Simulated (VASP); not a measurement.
# TiCo2 (Fd-3m) in VASP: further runs

TiCo2 is run at these levels: r2SCAN; tasks: single point.

Program: VASP 6.6.1. These are calculated values, not measurements. Logs are shortened: lines on timing, memory, paths and dates and some standing lists are left out, and cuts for length are marked.

## 1. The cell of the first run

The structure is cubic, space group Fd-3m (No. 227). Conventional cell: a = 6.704 Å, b = 6.704 Å, c = 6.704 Å, α = 90.00°, β = 90.00°, γ = 90.00°. Ti (site symmetry -43m) has 12 Co at 2.78 Å and 4 Ti at 2.90 Å within 3.7 Å. Within 3.1 Å of Co (site symmetry -3m) lie 6 Co at 2.37 Å and 6 Ti at 2.78 Å.

## 2. Single point, r2SCAN

POSCAR reads:

```
TiCo2
1.0
    0.0000000000      3.3520000000      3.3520000000
    3.3520000000      0.0000000000      3.3520000000
    3.3520000000      3.3520000000      0.0000000000
Ti Co
2 4
Direct
    0.5000000000      0.5000000000      0.5000000000
    0.7500000000      0.7500000000      0.7500000000
    0.1250000000      0.1250000000      0.1250000000
    0.6250000000      0.1250000000      0.1250000000
    0.1250000000      0.1250000000      0.6250000000
    0.1250000000      0.6250000000      0.1250000000
```

INCAR.step1 reads:

```
PREC = Accurate ; ENCUT = 520
ISMEAR = 0 ; SIGMA = 0.1
LREAL = False ; LASPH = True
NELM = 100 ; NBANDS = 39
GGA = PE ; ALGO = Normal
EDIFF = 1E-4 ; LWAVE = True
LCHARG = False
```

INCAR.step2 reads:

```
PREC = Accurate ; ENCUT = 520
EDIFF = 1E-6 ; ISMEAR = 0
SIGMA = 0.1 ; LREAL = False
LASPH = True ; NELM = 100
ALGO = Normal ; ISIF = 2
LWAVE = False ; LCHARG = True
METAGGA = R2SCAN ; LMIXTAU = True
LELF = True ; LVHAR = True
NBANDS = 39 ; ISTART = 1
```

KPOINTS reads:

```
Automatic mesh
0
Gamma
  10 10 10
```

Potentials or basis: VASP PAW PBE potentials, release 64 (Ti_sv, Co).

Started as:

```bash
> cat potpaw_PBE.64/Ti_sv/POTCAR potpaw_PBE.64/Co/POTCAR > POTCAR
> cp INCAR.step1 INCAR
> mpirun -np 1 vasp_std > vasp.out
> cp INCAR.step2 INCAR
> mpirun -np 1 vasp_std > vasp.out
```

OUTCAR:

```text
PREC = Accurate
   ENCUT = 520
   EDIFF = 1E-6
   ISMEAR = 0
   LREAL = False
   LASPH = True
   NELM = 100
   ISIF = 2
   METAGGA = R2SCAN
   ISTART = 1

 ion  position               nearest neighbor table
   1  0.500  0.500  0.500-   3 2.78   5 2.78   6 2.78   3 2.78   4 2.78   5 2.78   3 2.78   4 2.78
                             6 2.78   4 2.78   5 2.78   6 2.78   2 2.90   2 2.90   2 2.90   2 2.90
   2  0.750  0.750  0.750-   4 2.78   5 2.78   6 2.78   3 2.78   4 2.78   6 2.78   3 2.78   4 2.78
                             5 2.78   3 2.78   5 2.78   6 2.78   1 2.90   1 2.90   1 2.90   1 2.90
   3  0.125  0.125  0.125-   4 2.37   5 2.37   6 2.37   5 2.37   6 2.37   4 2.37   1 2.78   2 2.78
                             1 2.78   2 2.78   1 2.78   2 2.78
   4  0.625  0.125  0.125-   3 2.37   5 2.37   6 2.37   3 2.37   5 2.37   6 2.37   2 2.78   1 2.78
                             1 2.78   2 2.78   2 2.78   1 2.78
   5  0.125  0.125  0.625-   3 2.37   3 2.37   4 2.37   6 2.37   6 2.37   4 2.37   1 2.78   2 2.78
                             1 2.78   2 2.78   1 2.78   2 2.78
   6  0.125  0.625  0.125-   3 2.37   5 2.37   3 2.37   4 2.37   5 2.37   4 2.37   2 2.78   1 2.78
                             2 2.78   2 2.78   1 2.78   1 2.78

  LATTYP: Found a face centered cubic cell.
 ALAT       =     6.7040000000

  Lattice vectors:

 A1 = (   0.0000000000,   3.3520000000,   3.3520000000)
 A2 = (   3.3520000000,   0.0000000000,   3.3520000000)
 A3 = (   3.3520000000,   3.3520000000,   0.0000000000)

Analysis of symmetry for initial positions (statically):
=====================================================================
 Subroutine PRICEL returns:
 Original cell was already a primitive cell.

 Routine SETGRP: Setting up the symmetry group for a
 face centered cubic supercell.

 Subroutine GETGRP returns: Found 48 space group operations
 (whereof 24 operations were pure point group operations)
 out of a pool of 48 trial point group operations.

The static configuration has the point symmetry T_d .
 The point group associated with its full space group is O_h .

Analysis of symmetry for dynamics (positions and initial velocities):
=====================================================================
 Subroutine PRICEL returns:
 Original cell was already a primitive cell.

 Routine SETGRP: Setting up the symmetry group for a
 face centered cubic supercell.

 Subroutine GETGRP returns: Found 48 space group operations
 (whereof 24 operations were pure point group operations)
 out of a pool of 48 trial point group operations.

The dynamic configuration has the point symmetry T_d .
 The point group associated with its full space group is O_h .

 Subroutine INISYM returns: Found 48 space group operations
 (whereof 24 operations are pure point group operations),
 and found     1 'primitive' translations

----------------------------------------------------------------------------------------

                                     Primitive cell

  volume of cell :      75.3255

  direct lattice vectors                    reciprocal lattice vectors
     0.000000000  3.352000000  3.352000000    -0.149164678  0.149164678  0.149164678
     3.352000000  0.000000000  3.352000000     0.149164678 -0.149164678  0.149164678
     3.352000000  3.352000000  0.000000000     0.149164678  0.149164678 -0.149164678

  length of vectors
     4.740443861  4.740443861  4.740443861     0.258360801  0.258360801  0.258360801

  position of ions in fractional coordinates (direct lattice)
     0.500000000  0.500000000  0.500000000
     0.750000000  0.750000000  0.750000000
     0.125000000  0.125000000  0.125000000
     0.625000000  0.125000000  0.125000000
     0.125000000  0.125000000  0.625000000
     0.125000000  0.625000000  0.125000000

  ion indices of the primitive-cell ions
   primitive index   ion index
                 1           1
                 2           2
                 3           3
                 4           4
                 5           5
                 6           6

----------------------------------------------------------------------------------------

 KPOINTS: Automatic mesh

Automatic generation of k-mesh.
 Grid dimensions read from file:
 generate k-points for:   10   10   10

 Generating k-lattice:

  Cartesian coordinates                     Fractional coordinates (reciprocal lattice)
    -0.014916468  0.014916468  0.014916468     0.100000000  0.000000000  0.000000000
     0.014916468 -0.014916468  0.014916468     0.000000000  0.100000000  0.000000000
     0.014916468  0.014916468 -0.014916468     0.000000000  0.000000000  0.100000000

  Length of vectors
     0.025836080  0.025836080  0.025836080

  Shift w.r.t. Gamma in fractional coordinates (k-lattice)
     0.000000000  0.000000000  0.000000000

 Subroutine IBZKPT returns following result:
 ===========================================

 Found     47 irreducible k-points:

 Following reciprocal coordinates:
            Coordinates               Weight
  0.000000  0.000000  0.000000      1.000000
  0.100000  0.000000  0.000000      8.000000
  0.200000  0.000000  0.000000      8.000000
  0.300000  0.000000  0.000000      8.000000
  0.400000  0.000000  0.000000      8.000000
  0.500000  0.000000  0.000000      4.000000
[... 16 lines left out ...]
  0.300000  0.300000  0.000000      6.000000
  0.400000  0.300000  0.000000     24.000000
 [... further k-points ...]
   k-points           NKPTS =     47   k-points in BZ     NKDIM =     47   number of bands    NBANDS=     39
   number of dos      NEDOS =    301   number of ions     NIONS =      6
   total plane-waves  NPLWV =  46656
   dimension x,y,z NGX =    36 NGY =   36 NGZ =   36
   dimension x,y,z NGXF=    72 NGYF=   72 NGZF=   72
   ions per type =               2   4
   NGX,Y,Z   is equivalent  to a cutoff of  12.63, 12.63, 12.63 a.u.
   NGXF,Y,Z  is equivalent  to a cutoff of  25.25, 25.25, 25.25 a.u.
 SYSTEM =  unknown system
   PREC   = accura    normal or accurate (medium, high low for compatibility)
   ISTART =      1    job   : 0-new  1-cont  2-samecut
   ICHARG =      0    charge: 1-file 2-atom 10-const
   ISPIN  =      1    spin polarized calculation?
   LNONCOLLINEAR =      F non collinear calculations
   LSORBIT =      F    spin-orbit coupling
   LASPH  =      T    aspherical Exc in radial PAW
   ENCUT  =  520.0 eV  38.22 Ry    6.18 a.u.   8.81  8.81  8.81*2*pi/ulx,y,z
   NELM   =    100;   NELMIN=  2; NELMDL=  0     # of ELM steps
   EDIFF  = 0.1E-05   stopping-criterion for ELM
   LREAL  =      F    real-space projection
   EDIFFG = 0.1E-04   stopping-criterion for IOM
   NSW    =      0    number of steps for IOM
   IBRION =     -1    ionic relax: 0-MD 1-quasi-New 2-CG
   NFREE  =      0    steps in history (QN), initial steepest desc. (CG)
   ISIF   =      2    stress and relaxation
   ISYM   =      2    0-nonsym 1-usesym 2-fastsym
   POTIM  = 0.5000    time-step for ionic-motion
   TEBEG  =    0.0;   TEEND  =   0.0 temperature during run
   PSTRESS=    0.0 pullay stress
   NELECT =      60.0000    total number of electrons
   NUPDOWN=      -1.0000    fix difference up-down
   EMIN   =  10.00;   EMAX   =-10.00  energy-range for DOS
   EFERMI =   0.00;   METHOD = LEGACY
   ISMEAR =     0;   SIGMA  =   0.10  broadening in eV -4-tet -1-fermi 0-gaus
   EFERMI_NEDOS =   21; number of points for ismear=-14 and -15
   IALGO  =     38    algorithm
   IMIX   =      4    mixing-type and parameters
     AMIX     =   0.40;   BMIX     =  1.00
     AMIX_MAG =   1.60;   BMIX_MAG =  1.00
  volume/ion in A,a.u.               =      12.55        84.72
  Fermi-wavevector in a.u.,A,eV,Ry     =   1.517555  2.867764 31.333871  2.302975
  Thomas-Fermi vector in A             =   2.626795
   LORBIT       =      0    0 simple, 1 ext, 2 COOP (PROOUT), +10 PAW based schemes
   METAGGA = R2SCAN    functional components
   LHFCALC =     F    Hartree Fock is set to
   AEXX    =    0.0000 exact exchange contribution
   IVDW    =     0    specifies the selected vdW correction
   LEPSILON=     F    determine dielectric tensor
   LRPA    =     F    only Hartree local field effects (RPA)
 non-spin polarized calculation
 Gauss-broadening in eV      SIGMA  =   0.10
  energy-cutoff  :      520.00
  volume of cell :       75.33
 maximum number of plane-waves:      2085
   NGX = 17   NGY = 17   NGZ = 17

 number of electron      60.0000021 magnetization

 Free energy of the ion-electron system (eV)
  ---------------------------------------------------
  ext. energy  EPLUGINS =         0.00000000
  ---------------------------------------------------
  free energy    TOTEN  =       -79.51505315 eV

  energy without entropy =      -79.47023045  energy(sigma->0) =      -79.49264180

 E-fermi :   9.7492     XC(G=0): -13.8881

 val. band max:        9.7461368726   @ k =   0.4000   0.4000   0.0000
 cond. band min:       9.7526917944   @ k =  -0.2000   0.2000   0.0000
 fundamental gap:      0.0065549218
 Fermi energy:         9.7491675555

 k-point     1 :       0.0000    0.0000    0.0000
  band No.  band energies     occupation
      1     -49.8828      2.00000
      2     -49.8000      2.00000
      3     -25.1223      2.00000
      4     -25.1222      2.00000
      5     -25.1222      2.00000
      6     -24.9388      2.00000
[... 31 lines left out ...]
     38      11.1047      0.00000
     39      12.3480      0.00000

 k-point     2 :       0.1000    0.0000    0.0000
  band No.  band energies     occupation
      1     -49.8812      2.00000
      2     -49.8015      2.00000
      3     -25.1243      2.00000
      4     -25.1242      2.00000
      5     -25.1217      2.00000
      6     -24.9397      2.00000
[... 913 lines left out ...]
     38      11.9448      0.00000
     39      12.0816      0.00000

 k-point    24 :       0.4000    0.3000    0.0000
  band No.  band energies     occupation
      1     -49.8595      2.00000
      2     -49.8230      2.00000
      3     -25.1570      2.00000
      4     -25.1550      2.00000
      5     -25.0734      2.00000
      6     -24.9913      2.00000
[... 31 lines left out ...]
     38      11.8609      0.00000
     39      12.0442      0.00000

 [... further k-points ...]

------------------------ aborting loop because EDIFF is reached ----------------------------------------

  FORCE on cell =-STRESS in cart. coord.  units (eV):
  Direction    XX          YY          ZZ          XY          YZ          ZX
  --------------------------------------------------------------------------------------
  -------------------------------------------------------------------------------------
  Total       -5.2833131     -5.2833131     -5.2833131      0.0000000      0.0000000     -0.0000000
  in kB     -112.3763455   -112.3763455   -112.3763455      0.0000000      0.0000000     -0.0000000
  external PRESSURE =    -112.3763455 kB  Pullay stress =       0.0000000 kB

 VOLUME and BASIS-vectors are now :
 -----------------------------------------------------------------------------
  energy-cutoff  :      520.00
  volume of cell :       75.33
      direct lattice vectors                 reciprocal lattice vectors
     0.000000000  3.352000000  3.352000000    -0.149164678  0.149164678  0.149164678
     3.352000000  0.000000000  3.352000000     0.149164678 -0.149164678  0.149164678
     3.352000000  3.352000000  0.000000000     0.149164678  0.149164678 -0.149164678

 POSITION                                       TOTAL-FORCE (eV/Angst)
 -----------------------------------------------------------------------------------
      3.35200      3.35200      3.35200         0.000000      0.000000      0.000000
      5.02800      5.02800      5.02800        -0.000000     -0.000000     -0.000000
      0.83800      0.83800      0.83800         0.000000      0.000000     -0.000000
      0.83800      2.51400      2.51400         0.000000     -0.000000     -0.000000
      2.51400      2.51400      0.83800         0.000000      0.000000     -0.000000
      2.51400      0.83800      2.51400         0.000000     -0.000000     -0.000000
 -----------------------------------------------------------------------------------
    total drift:                                0.000000      0.000000      0.000000

  FREE ENERGIE OF THE ION-ELECTRON SYSTEM (eV)
  ---------------------------------------------------
  free  energy   TOTEN  =       -79.5150531527 eV

  energy  without entropy=      -79.4702304461  energy(sigma->0) =      -79.49264180
```

It took 6.5 min on 1 thread of Intel Xeon 6975P-C (Granite Rapids), shared host; peak memory 0.29 GiB.

Results:

```yaml
Free_energy: -79.5151 eV
Pressure: -11.2 GPa
Band_gap_on_the_k_mesh: zero (bands 30 and 31 overlap by 0.87 eV)
```

Levels at points of the mesh, in eV from the Fermi level:
| k point | band 27 | band 28 | band 29 | band 30 | band 31 | band 32 | band 33 | band 34 |
| --- | --- | --- | --- | --- | --- | --- | --- | --- |
| (0.00, 0.00, 0.00) | -0.64 | -0.64 | -0.57 | -0.57 | -0.57 | 0.83 | 0.83 | 0.83 |
| (0.50, 0.00, 0.00) | -0.62 | -0.39 | -0.39 | 0.22 | 0.22 | 0.54 | 0.54 | 0.83 |
| (0.50, 0.50, 0.00) | -0.52 | -0.52 | -0.52 | -0.52 | -0.02 | -0.02 | 0.93 | 0.93 |

Caveat: the cell stands under tension; the PAW data sets were made with another functional, which shifts forces and pressure a little; the run has no spin polarisation. Spin polarisation is off, so any magnetic state and its effect on volume and gap are missing.

## 3. Single point, r2SCAN, collinear spin, ferromagnetic start

POSCAR is that of step 2.

INCAR.step1 reads:

```
SYSTEM = TiCo2
PREC = Accurate
ENCUT = 520
ISMEAR = 0
SIGMA = 0.1
LREAL = .FALSE.
LASPH = .TRUE.
NELM = 150
ISPIN = 2
MAGMOM = 0 0 3 3 3 3
LMAXMIX = 4
NBANDS = 43
GGA = PE
ALGO = Normal
EDIFF = 1E-4
LWAVE = .TRUE.
LCHARG = .FALSE.
```

INCAR.step2 reads:

```
SYSTEM = TiCo2
PREC = Accurate
ENCUT = 520
EDIFF = 1E-6
ISMEAR = 0
SIGMA = 0.1
LREAL = .FALSE.
LASPH = .TRUE.
NELM = 150
ALGO = Normal
ISIF = 2
LWAVE = .FALSE.
LCHARG = .TRUE.
ISPIN = 2
MAGMOM = 0 0 3 3 3 3
LORBIT = 11
LMAXMIX = 4
METAGGA = R2SCAN
LMIXTAU = .TRUE.
LELF = .TRUE.
LVHAR = .TRUE.
NBANDS = 43
ISTART = 1
```

KPOINTS reads:

```
regular mesh
0
G
  6 6 6
  0 0 0
```

Potentials or basis: VASP PAW PBE potentials, release 64 (Ti_sv, Co).

Started as:

```bash
> cat potpaw_PBE.64/Ti_sv/POTCAR potpaw_PBE.64/Co/POTCAR > POTCAR
> cp INCAR.step1 INCAR
> mpirun -np 1 vasp_std > vasp.out
> cp INCAR.step2 INCAR
> mpirun -np 1 vasp_std > vasp.out
```

It took 7.4 min on 1 thread of Intel Xeon 6975P-C (Granite Rapids), shared host; peak memory 0.3 GiB.

The run converged. Its results:

```yaml
Free_energy: -79.5132 eV
Pressure: -10.9 GPa
Band_gap_on_the_k_mesh: zero (filled and empty bands overlap)
Net_moment: 0.00 μB per cell
Valence_electrons_inside_the_program's_atomic_spheres: Ti 10.12; Co 8.45
```

Levels at points of the mesh, in eV from the Fermi level:
Spin up:
```csv
k point,band 28,band 29,band 30,band 31,band 32,band 33
"(0.00, 0.00, 0.00)",-0.64,-0.58,-0.58,-0.58,0.82,0.82
"(0.50, 0.00, 0.00)",-0.40,-0.40,0.21,0.21,0.54,0.54
"(0.50, 0.50, 0.00)",-0.53,-0.53,-0.53,-0.03,-0.03,0.92
```
Spin down:
| k point | band 26 | band 27 | band 28 | band 29 | band 30 | band 31 | band 32 | band 33 | band 34 | band 35 |
| --- | --- | --- | --- | --- | --- | --- | --- | --- | --- | --- |
| (0.00, 0.00, 0.00) | -0.79 | -0.64 | -0.64 | -0.57 | -0.57 | -0.57 | 0.82 | 0.82 | 0.82 | 1.05 |
| (0.50, 0.00, 0.00) | -0.64 | -0.63 | -0.39 | -0.39 | 0.21 | 0.21 | 0.54 | 0.54 | 0.82 | 0.88 |
| (0.50, 0.50, 0.00) | -1.67 | -0.53 | -0.53 | -0.52 | -0.52 | -0.03 | -0.03 | 0.92 | 0.92 | 1.59 |

Caveat: the cell stands under tension; the PAW data sets were made with another functional, which shifts forces and pressure a little.

## 4. Single point, r2SCAN, collinear spin, zero start

POSCAR is that of step 3.

INCAR.step1 reads:

```
PREC = Accurate ; ENCUT = 520
ISMEAR = 0 ; SIGMA = 0.1
LREAL = False ; LASPH = True
NELM = 150 ; ISPIN = 2
MAGMOM = 0 0 0 0 0 0 ; NUPDOWN = 0.0
LMAXMIX = 4 ; NBANDS = 43
GGA = PE ; ALGO = Normal
EDIFF = 1E-4 ; LWAVE = True
LCHARG = False
```

INCAR.step2 reads:

```
PREC = Accurate ; ENCUT = 520
EDIFF = 1E-6 ; ISMEAR = 0
SIGMA = 0.1 ; LREAL = False
LASPH = True ; NELM = 150
ALGO = Normal ; ISIF = 2
LWAVE = False ; LCHARG = False
ISPIN = 2 ; MAGMOM = 0 0 0 0 0 0
LORBIT = 11 ; NUPDOWN = 0.0
LMAXMIX = 4 ; METAGGA = R2SCAN
LMIXTAU = True ; NBANDS = 43
ISTART = 1
```

KPOINTS reads:

```
regular mesh
0
Gamma
  10 10 10
```

Started as:

```bash
> cat potpaw_PBE.64/Ti_sv/POTCAR potpaw_PBE.64/Co/POTCAR > POTCAR
> cp INCAR.step1 INCAR
> mpirun -np 1 vasp_std > vasp.out
> cp INCAR.step2 INCAR
> mpirun -np 1 vasp_std > vasp.out
```

Wall time 8.5 min (1 thread of Intel Xeon 6975P-C (Granite Rapids), shared host); peak memory 0.41 GiB.

Results (log left out):

- Free energy: -79.5151 eV
- Pressure: -11.2 GPa
- Net moment: 0.00 μB per cell
- Valence electrons inside the program's atomic spheres: Ti 10.12; Co 8.44

Caveat: the cell stands under tension; the PAW data sets were made with another functional, which shifts forces and pressure a little; the total moment is fixed, so each spin has its own Fermi level.

[end of part 1 of 2]
